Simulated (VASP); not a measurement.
# Hf (C2/c) in VASP: further runs, part 2 of 2

VASP 6.6.1. Earlier steps stand in the parts before.

**3. Single point, revPBE (25.28 Å³/atom)**

This run uses another cell than the first one, of 25.28 Å³/atom.

INCAR

```
ALGO = Normal
EDIFF = 1E-6
ENCUT = 500
GGA = RE
GGA_COMPAT = False
ISIF = 2
ISMEAR = -1
LASPH = True
LCHARG = True
LELF = True
LREAL = False
LVHAR = True
LWAVE = False
NBANDS = 17
NELM = 120
PREC = Accurate
SIGMA = 0.1
```

KPOINTS

```
k-points
0
Gamma
  12 12 11
```

POSCAR

```
Hf
1.0
   -3.4214988417      3.8859485491      1.5203158855
    3.8859485491     -3.4214988417      1.5203158855
    2.1731293587      2.1731293587     -0.6696753959
Hf
2
Direct
    0.0201582992      0.9798417008      1.0000000000
    0.7298417008      0.2701582992      0.5000000000
```

Potentials or basis: VASP PAW PBE potentials, release 64 (Hf_pv).

Launch:

```console
cat potpaw_PBE.64/Hf_pv/POTCAR > POTCAR
mpirun -np 1 vasp_std > vasp.out
```

It took 4.5 min on 1 thread of Oxide Virtual Turin-like, shared host; peak memory 0.38 GiB.

The run converged. Its results:

| Item | Value |
| --- | --- |
| Free energy | -18.7706 eV |
| Pressure | -3.9 GPa |
| Largest force | 0.269 eV/Å |
| Band gap on the k mesh | zero (bands 10 and 11 overlap by 0.93 eV) |

Forces on the atoms (eV/Å):
```
Hf  -0.190  0.190  0.000
Hf   0.190 -0.190  0.000
```

Stress tensor (GPa, compression positive):
```
-4.02  0.19  0.04
 0.19 -4.02  0.04
 0.04  0.04 -3.70
```

Levels at points of the mesh, in eV from the Fermi level:
| k point | band 8 | band 9 | band 10 | band 11 | band 12 | band 13 |
| --- | --- | --- | --- | --- | --- | --- |
| (0.00, 0.00, 0.00) | -3.14 | -1.66 | -0.08 | 0.47 | 1.64 | 2.73 |
| (0.50, 0.00, 0.00) | -2.59 | -1.18 | 0.32 | 0.76 | 1.22 | 1.83 |
| (0.50, 0.50, 0.00) | -4.50 | -1.78 | -0.90 | 0.16 | 2.01 | 2.70 |

Caveat: the cell stands under tension; the PAW data sets were made with another functional, which shifts forces and pressure a little; spin-orbit coupling is left out, which moves the levels of the heavy elements.

**4. Single point, revPBE (26.25 Å³/atom)**

This run uses another cell than the first one, of 26.25 Å³/atom.

INCAR

```
PREC = Accurate
ENCUT = 500
EDIFF = 1E-6
ISMEAR = -1
SIGMA = 0.1
LREAL = F
LASPH = T
NELM = 120
ALGO = Normal
ISIF = 2
LWAVE = F
LCHARG = F
GGA = RE
NBANDS = 17
GGA_COMPAT = F
```

KPOINTS

```
Automatic mesh
0
Gamma
  12 12 11
```

POSCAR

```
Hf
1.0
   -3.4648135519      3.9351429936      1.5395624336
    3.9351429936     -3.4648135519      1.5395624336
    2.2006402458      2.2006402458     -0.6781531996
Hf
2
Direct
    0.0201582992      0.9798417008      1.0000000000
    0.7298417008      0.2701582992      0.5000000000
```

Potentials or basis: VASP PAW PBE potentials, release 64 (Hf_pv).

Launch:

```console
cat potpaw_PBE.64/Hf_pv/POTCAR > POTCAR
mpirun -np 1 vasp_std > vasp.out
```

OUTCAR:

```text
PREC = Accurate
   ENCUT = 500
   EDIFF = 1E-6
   ISMEAR = -1
   LREAL = F
   LASPH = T
   NELM = 120
   ISIF = 2
   GGA = RE

 ion  position               nearest neighbor table
   1  0.020  0.980  0.000-   2 3.13   2 3.13   2 3.14   2 3.14   2 3.43   2 3.43
   2  0.730  0.270  0.500-   1 3.13   1 3.13   1 3.14   1 3.14   1 3.43   1 3.43

  LATTYP: Found a base centered monoclinic cell.
 ALAT       =     3.1501475387
 B/A-ratio  =     3.3221043711
[... 672 lines left out ...]

------------------------ aborting loop because EDIFF is reached ----------------------------------------

  FORCE on cell =-STRESS in cart. coord.  units (eV):
  Direction    XX          YY          ZZ          XY          YZ          ZX
  --------------------------------------------------------------------------------------
  -------------------------------------------------------------------------------------
  Total       -2.2695739     -2.2695739     -2.0960530      0.0928649      0.0187908      0.0187908
  in kB      -69.2585267    -69.2585267    -63.9633468      2.8338742      0.5734205      0.5734226
  external PRESSURE =     -67.4934668 kB  Pullay stress =       0.0000000 kB

 VOLUME and BASIS-vectors are now :
 -----------------------------------------------------------------------------
  energy-cutoff  :      500.00
  volume of cell :       52.50
      direct lattice vectors                 reciprocal lattice vectors
    -3.464813552  3.935142994  1.539562434    -0.019777051  0.115358877  0.310167692
     3.935142994 -3.464813552  1.539562434     0.115358877 -0.019777051  0.310167692
     2.200640246  2.200640246 -0.678153200     0.216992545  0.216992545 -0.066290252

 POSITION                                       TOTAL-FORCE (eV/Angst)
 -----------------------------------------------------------------------------------
      3.78597     -3.31564      1.53956        -0.317967      0.317967     -0.000000
     -0.36533      3.03630      1.20049         0.317967     -0.317967      0.000000
 -----------------------------------------------------------------------------------
    total drift:                                0.000000      0.000000     -0.000000

  FREE ENERGIE OF THE ION-ELECTRON SYSTEM (eV)
  ---------------------------------------------------
  free  energy   TOTEN  =       -18.7057958990 eV

  energy  without entropy=      -18.6559161184  energy(sigma->0) =      -18.68085601
```

stdout:

```text
POSCAR found type information on POSCAR Hf
 POSCAR found :  1 types and       2 ions
 scaLAPACK will be used
 -----------------------------------------------------------------------------
|                                                                             |
|                                                                             |
|     You enforced a specific xc type in the INCAR file but a different       |
|     I HOPE YOU KNOW WHAT YOU ARE DOING!                                     |
|                                                                             |
 -----------------------------------------------------------------------------

 LDA part: xc-table for (Slater+PW92), standard interpolation
 POSCAR, INCAR and KPOINTS ok, starting setup
 FFT: planning ... GRIDC
 FFT: planning ... GRID_SOFT
 FFT: planning ... GRID
 WAVECAR not read
 entering main loop
```

Run time: 4.6 min. Hardware: 1 thread of Oxide Virtual Turin-like, shared host; peak memory 0.4 GiB.

Results:

```
Free energy            : -18.7058 eV
Pressure               : -6.7 GPa
Largest force          : 0.450 eV/Å
Band gap on the k mesh : zero (bands 10 and 11 overlap by 0.92 eV)
```

Forces on the atoms (eV/Å):
```
Hf  -0.318  0.318  0.000
Hf   0.318 -0.318  0.000
```

Caveat: the cell stands under tension; the PAW data sets were made with another functional, which shifts forces and pressure a little; spin-orbit coupling is left out, which moves the levels of the heavy elements.

**5. The runs side by side**

| cell | gap on the mesh (eV) | pressure (GPa) | largest force (eV/Å) |
| --- | --- | --- | --- |
| a = 5.326, b = 5.326, c = 3.105 Å, angles 90.0, 90.0, 146.5°, 2 atoms | none | -0.5 | 0.06 |
| a = 5.396, b = 5.396, c = 3.145 Å, angles 90.0, 90.0, 146.5°, 2 atoms | none | -3.9 | 0.27 |
| a = 5.464, b = 5.464, c = 3.185 Å, angles 90.0, 90.0, 146.5°, 2 atoms | none | -6.7 | 0.45 |

Alike in all rows: task single point; level revPBE; potentials or basis VASP PAW PBE potentials, release 64 (Hf_pv); no spin polarisation; k mesh 12 × 12 × 11; cutoff (eV) 500; smearing fermi-dirac 0.1 eV.

Caveats: the PAW data sets were made with another functional, which shifts forces and pressure a little; spin-orbit coupling is left out, which moves the levels of the heavy elements; the cell stands under tension (at least some runs).

Absolute energies hang on the potentials; compare differences alone.
